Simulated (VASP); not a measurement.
# Al (Fm-3m) in VASP: single point with PBE+D3(BJ)

Aim: the single point of Al with PBE+D3(BJ).

All numbers are computed with VASP 6.6.1; they aren't measurements. Logs are shortened: lines on timing, memory, paths and dates and some standing lists are left out, and cuts for length are marked.

## (1) The cell of the first run

Symmetry: Fm-3m, No. 225, cubic system. Conventional cell: a = 3.982 Å, b = 3.982 Å, c = 3.982 Å, α = 90.00°, β = 90.00°, γ = 90.00°. Within 3.7 Å of Al (site symmetry m-3m) lie 12 Al at 2.82 Å.

## (2) Single point, PBE+D3(BJ)

INCAR

```
PREC = Accurate ; ENCUT = 500
EDIFF = 1E-6 ; ISMEAR = 0
SIGMA = 0.1 ; LREAL = F
LASPH = T ; NELM = 120
ALGO = Normal ; ISIF = 2
LWAVE = F ; LCHARG = T
GGA = PE ; IVDW = 12
LELF = T ; LVHAR = T
NBANDS = 8 ; GGA_COMPAT = F
```

KPOINTS

```
Automatic mesh
0
Gamma
  18 18 18
```

POSCAR

```
Al
1.0
    0.0000000000      1.9908849991      1.9908849991
    1.9908849991      0.0000000000      1.9908849991
    1.9908849991      1.9908849991      0.0000000000
Al
1
Direct
    0.0000000000      0.0000000000      0.0000000000
```

Potentials or basis: VASP PAW PBE potentials, release 64 (Al).

Command:

```
$ cat potpaw_PBE.64/Al/POTCAR > POTCAR
$ mpirun -np 1 vasp_std > vasp.out
```

OUTCAR:

```text
PREC = Accurate
   ENCUT = 500
   EDIFF = 1E-6
   ISMEAR = 0
   LREAL = F
   LASPH = T
   NELM = 120
   ISIF = 2
   GGA = PE
   IVDW = 12
 IVDW          = 12

 ion  position               nearest neighbor table
   1  0.000  0.000  0.000-

  LATTYP: Found a face centered cubic cell.
 ALAT       =     3.9817699982

  Lattice vectors:

 A1 = (   0.0000000000,   1.9908849991,   1.9908849991)
 A2 = (   1.9908849991,   0.0000000000,   1.9908849991)
 A3 = (   1.9908849991,   1.9908849991,   0.0000000000)

Analysis of symmetry for initial positions (statically):
=====================================================================
 Subroutine PRICEL returns:
 Original cell was already a primitive cell.

 Routine SETGRP: Setting up the symmetry group for a
 face centered cubic supercell.

 Subroutine GETGRP returns: Found 48 space group operations
 (whereof 48 operations were pure point group operations)
 out of a pool of 48 trial point group operations.

The static configuration has the point symmetry O_h .

Analysis of symmetry for dynamics (positions and initial velocities):
=====================================================================
 Subroutine PRICEL returns:
 Original cell was already a primitive cell.

 Routine SETGRP: Setting up the symmetry group for a
 face centered cubic supercell.

 Subroutine GETGRP returns: Found 48 space group operations
 (whereof 48 operations were pure point group operations)
 out of a pool of 48 trial point group operations.

The dynamic configuration has the point symmetry O_h .

 Subroutine INISYM returns: Found 48 space group operations
 (whereof 48 operations are pure point group operations),
 and found     1 'primitive' translations

----------------------------------------------------------------------------------------

                                     Primitive cell

  volume of cell :      15.7822

  direct lattice vectors                    reciprocal lattice vectors
     0.000000000  1.990884999  1.990884999    -0.251144592  0.251144592  0.251144592
     1.990884999  0.000000000  1.990884999     0.251144592 -0.251144592  0.251144592
     1.990884999  1.990884999  0.000000000     0.251144592  0.251144592 -0.251144592

  length of vectors
     2.815536567  2.815536567  2.815536567     0.434995193  0.434995193  0.434995193

  position of ions in fractional coordinates (direct lattice)
     0.000000000  0.000000000  0.000000000

  ion indices of the primitive-cell ions
   primitive index   ion index
                 1           1

----------------------------------------------------------------------------------------

 KPOINTS: Automatic mesh

Automatic generation of k-mesh.
 Grid dimensions read from file:
 generate k-points for:   18   18   18

 Generating k-lattice:

  Cartesian coordinates                     Fractional coordinates (reciprocal lattice)
    -0.013952477  0.013952477  0.013952477     0.055555556  0.000000000  0.000000000
     0.013952477 -0.013952477  0.013952477     0.000000000  0.055555556  0.000000000
     0.013952477  0.013952477 -0.013952477     0.000000000  0.000000000  0.055555556

  Length of vectors
     0.024166400  0.024166400  0.024166400

  Shift w.r.t. Gamma in fractional coordinates (k-lattice)
     0.000000000  0.000000000  0.000000000

 Subroutine IBZKPT returns following result:
 ===========================================

 Found    195 irreducible k-points:

 Following reciprocal coordinates:
            Coordinates               Weight
  0.000000  0.000000  0.000000      1.000000
  0.055556  0.000000  0.000000      8.000000
  0.111111  0.000000  0.000000      8.000000
  0.166667  0.000000  0.000000      8.000000
  0.222222  0.000000  0.000000      8.000000
  0.277778  0.000000  0.000000      8.000000
[... 16 lines left out ...]
 -0.277778  0.055556  0.000000     24.000000
 -0.222222  0.055556  0.000000     24.000000
 [... further k-points ...]
   k-points           NKPTS =    195   k-points in BZ     NKDIM =    195   number of bands    NBANDS=      8
   number of dos      NEDOS =    301   number of ions     NIONS =      1
   total plane-waves  NPLWV =  13824
   dimension x,y,z NGX =    24 NGY =   24 NGZ =   24
   dimension x,y,z NGXF=    48 NGYF=   48 NGZF=   48
   ions per type =               1
   NGX,Y,Z   is equivalent  to a cutoff of  14.17, 14.17, 14.17 a.u.
   NGXF,Y,Z  is equivalent  to a cutoff of  28.34, 28.34, 28.34 a.u.
 SYSTEM =  unknown system
   PREC   = accura    normal or accurate (medium, high low for compatibility)
   ISTART =      0    job   : 0-new  1-cont  2-samecut
   ICHARG =      2    charge: 1-file 2-atom 10-const
   ISPIN  =      1    spin polarized calculation?
   LNONCOLLINEAR =      F non collinear calculations
   LSORBIT =      F    spin-orbit coupling
   LASPH  =      T    aspherical Exc in radial PAW
   ENCUT  =  500.0 eV  36.75 Ry    6.06 a.u.   5.13  5.13  5.13*2*pi/ulx,y,z
   NELM   =    120;   NELMIN=  2; NELMDL= -5     # of ELM steps
   EDIFF  = 0.1E-05   stopping-criterion for ELM
   LREAL  =      F    real-space projection
   EDIFFG = 0.1E-04   stopping-criterion for IOM
   NSW    =      0    number of steps for IOM
   IBRION =     -1    ionic relax: 0-MD 1-quasi-New 2-CG
   NFREE  =      0    steps in history (QN), initial steepest desc. (CG)
   ISIF   =      2    stress and relaxation
   ISYM   =      2    0-nonsym 1-usesym 2-fastsym
   POTIM  = 0.5000    time-step for ionic-motion
   TEBEG  =    0.0;   TEEND  =   0.0 temperature during run
   PSTRESS=    0.0 pullay stress
   NELECT =       3.0000    total number of electrons
   NUPDOWN=      -1.0000    fix difference up-down
   EMIN   =  10.00;   EMAX   =-10.00  energy-range for DOS
   EFERMI =   0.00;   METHOD = LEGACY
   ISMEAR =     0;   SIGMA  =   0.10  broadening in eV -4-tet -1-fermi 0-gaus
   EFERMI_NEDOS =   21; number of points for ismear=-14 and -15
   IALGO  =     38    algorithm
   IMIX   =      4    mixing-type and parameters
     AMIX     =   0.40;   BMIX     =  1.00
     AMIX_MAG =   1.60;   BMIX_MAG =  1.00
  volume/ion in A,a.u.               =      15.78       106.50
  Fermi-wavevector in a.u.,A,eV,Ry     =   0.941295  1.778790 12.055255  0.886036
  Thomas-Fermi vector in A             =   2.068792
   LORBIT       =      0    0 simple, 1 ext, 2 COOP (PROOUT), +10 PAW based schemes
   GGA     = PE    functional components
   LHFCALC =     F    Hartree Fock is set to
   AEXX    =    0.0000 exact exchange contribution
   IVDW    =    12    specifies the selected vdW correction
   LEPSILON=     F    determine dielectric tensor
   LRPA    =     F    only Hartree local field effects (RPA)
 non-spin polarized calculation
 Gauss-broadening in eV      SIGMA  =   0.10
  energy-cutoff  :      500.00
  volume of cell :       15.78
 maximum number of plane-waves:       412
 NGX is ok and might be reduce to    24

 number of electron       3.0000000 magnetization

 Free energy of the ion-electron system (eV)
  ---------------------------------------------------
  ext. energy  EPLUGINS =         0.00000000
  ---------------------------------------------------
  free energy    TOTEN  =        -3.73658766 eV

  energy without entropy =       -3.73365053  energy(sigma->0) =       -3.73511910

 E-fermi :   8.4676     XC(G=0): -10.3585

 val. band max:        8.4666899212   @ k =  -0.4444   0.3333   0.1111
 cond. band min:       8.4925814468   @ k =  -0.2222   0.3889   0.1667
 fundamental gap:      0.0258915256
 Fermi energy:         8.4675524368

 k-point     1 :       0.0000    0.0000    0.0000
  band No.  band energies     occupation
      1      -2.9733      2.00000
      2      21.3411      0.00000
      3      21.3411      0.00000
      4      21.3411      0.00000
      5      23.1763      0.00000
      6      23.1763      0.00000
      7      23.1763      0.00000
      8      25.2642      0.00000

 k-point     2 :       0.0556    0.0000    0.0000
  band No.  band energies     occupation
      1      -2.8869      2.00000
      2      19.8459      0.00000
      3      21.0670      0.00000
      4      21.0670      0.00000
      5      23.5873      0.00000
      6      23.5873      0.00000
      7      23.6778      0.00000
      8      26.1959      0.00000

 k-point     3 :       0.1111    0.0000    0.0000
  band No.  band energies     occupation
      1      -2.6279      2.00000
      2      17.5781      0.00000
      3      20.5816      0.00000
      4      20.5816      0.00000
      5      23.6941      0.00000
      6      24.4584      0.00000
      7      24.4584      0.00000
      8      26.8208      0.00000

 k-point     4 :       0.1667    0.0000    0.0000
  band No.  band energies     occupation
      1      -2.1974      2.00000
      2      15.2863      0.00000
      3      20.1441      0.00000
      4      20.1441      0.00000
      5      23.5064      0.00000
      6      25.0661      0.00000
      7      25.0661      0.00000
      8      26.1546      0.00000

 k-point     5 :       0.2222    0.0000    0.0000
  band No.  band energies     occupation
      1      -1.5971      2.00000
      2      13.0706      0.00000
      3      19.8186      0.00000
      4      19.8186      0.00000
      5      23.3182      0.00000
      6      24.1905      0.00000
      7      24.1905      0.00000
      8      27.1906      0.00000
[... 177 lines left out ...]
 k-point    22 :      -0.3333    0.0556    0.0000
  band No.  band energies     occupation
      1       0.5255      2.00000
      2       8.4203      1.49642
      3      17.8531      0.00000
      4      20.7912      0.00000
      5      20.8720      0.00000
      6      22.3340      0.00000
      7      23.9122      0.00000
      8      26.8624      0.00000

 k-point    23 :      -0.2778    0.0556    0.0000
  band No.  band energies     occupation
      1      -0.4609      2.00000
      2      10.3536      0.00000
      3      17.8720      0.00000
      4      20.8302      0.00000
      5      21.7337      0.00000
      6      23.2139      0.00000
      7      23.8735      0.00000
      8      27.6752      0.00000

 k-point    24 :      -0.2222    0.0556    0.0000
  band No.  band energies     occupation
      1      -1.2837      2.00000
      2      12.4129      0.00000
      3      18.0379      0.00000
      4      20.9626      0.00000
      5      22.7605      0.00000
      6      23.8439      0.00000
      7      24.3167      0.00000
      8      26.5594      0.00000

 [... further k-points ...]

------------------------ aborting loop because EDIFF is reached ----------------------------------------

 Edisp (eV)   -0.35225

 E8    (eV) :    -0.1576

  FORCE on cell =-STRESS in cart. coord.  units (eV):
  Direction    XX          YY          ZZ          XY          YZ          ZX
  --------------------------------------------------------------------------------------
  -------------------------------------------------------------------------------------
  Total      -0.00093    -0.00093    -0.00093    -0.00000    -0.00000    -0.00000
  in kB      -0.09431    -0.09431    -0.09431    -0.00000    -0.00000    -0.00000
  external pressure =       -0.09 kB  Pullay stress =        0.00 kB

 VOLUME and BASIS-vectors are now :
 -----------------------------------------------------------------------------
  energy-cutoff  :      500.00
  volume of cell :       15.78
      direct lattice vectors                 reciprocal lattice vectors
     0.000000000  1.990884999  1.990884999    -0.251144592  0.251144592  0.251144592
     1.990884999  0.000000000  1.990884999     0.251144592 -0.251144592  0.251144592
     1.990884999  1.990884999  0.000000000     0.251144592  0.251144592 -0.251144592

 POSITION                                       TOTAL-FORCE (eV/Angst)
 -----------------------------------------------------------------------------------
      0.00000      0.00000      0.00000         0.000000      0.000000      0.000000
 -----------------------------------------------------------------------------------
    total drift:                               -0.000000     -0.000000      0.000000

  FREE ENERGIE OF THE ION-ELECTRON SYSTEM (eV)
  ---------------------------------------------------
  free  energy   TOTEN  =        -4.0888399566 eV

  energy  without entropy=       -4.0859028267  energy(sigma->0) =       -4.08737139
```

Run time: 11 s. Hardware: 1 thread of Intel Xeon 8481C, shared host; peak memory 0.15 GiB.

Results:

* Free energy: -4.0888 eV
* Pressure: 0.0 GPa
* Band gap on the k mesh: zero (an odd number of electrons rules out a gap without spin polarisation)
* Dispersion energy per atom: -0.352 eV

The gap in the log of VASP goes by the Fermi energy; the results here count the filled bands.